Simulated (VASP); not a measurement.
Crystal: GaSb3.

```
Ga Sb
1.0
     5.13000    0.00000    0.00000
     0.00000    5.13000    0.00000
     0.00000    0.00000    5.13000
Ga Sb
1 3
Direct
  0.00000 0.00000 0.00000
  0.50000 0.00000 0.00000
  0.00000 0.00000 0.50000
  0.00000 0.50000 0.00000
```

| Quantity | Value |
| --- | --- |
| Program | VASP 6.6.1 |
| Task | relaxation of cell and atoms |
| Functional | PBE |
| Potentials or basis | VASP PAW PBE potentials, release 64 (Ga_d, Sb) |
| Cutoff | 500 eV |
| k mesh | 4 × 4 × 4 |
| Occupations | gaussian, width 0.01 eV |
| Spin | no spin polarisation |

At the start: pressure 7.2 GPa; volume 33.75 Å³/atom.

Task: Where does the relaxation end?

Result: Over 3 steps the energy falls by 110.7 meV/atom and the volume is 39.38 Å³/atom (+16.7 %); space group Pm-3m (No. 221, to 0.1 Å) before and after.

Step by step:
```csv
step,energy change (eV),largest force (eV/Å),pressure (GPa),volume (Å³)
1,0.0000,0.0000,7.22,135.01
2,-0.3935,0.0000,-1.62,166.96
3,-0.4428,0.0000,0.05,157.51
```

Final structure:
```yaml
crystal:
  lattice:
    - [5.40055, 0.00000, 0.00000]
    - [0.00000, 5.40055, 0.00000]
    - [0.00000, 0.00000, 5.40055]
  atoms:
    - { symbol: Ga, position: [0.00000, 0.00000, 0.00000] }
    - { symbol: Sb, position: [0.50000, 0.00000, 0.00000] }
    - { symbol: Sb, position: [0.00000, 0.00000, 0.50000] }
    - { symbol: Sb, position: [0.00000, 0.50000, 0.00000] }
```

Caveat: the volume moved by over 15 % at a fixed basis, so the end points are rough.

Cost: the PBE cell relaxation behind this (4 atoms in its input) needed 1.9 min of wall time on one MPI rank of Intel Xeon 8481C. Command: `mpirun -np 1 vasp_std > vasp.out`. The host was shared with other jobs, which can slow a run.
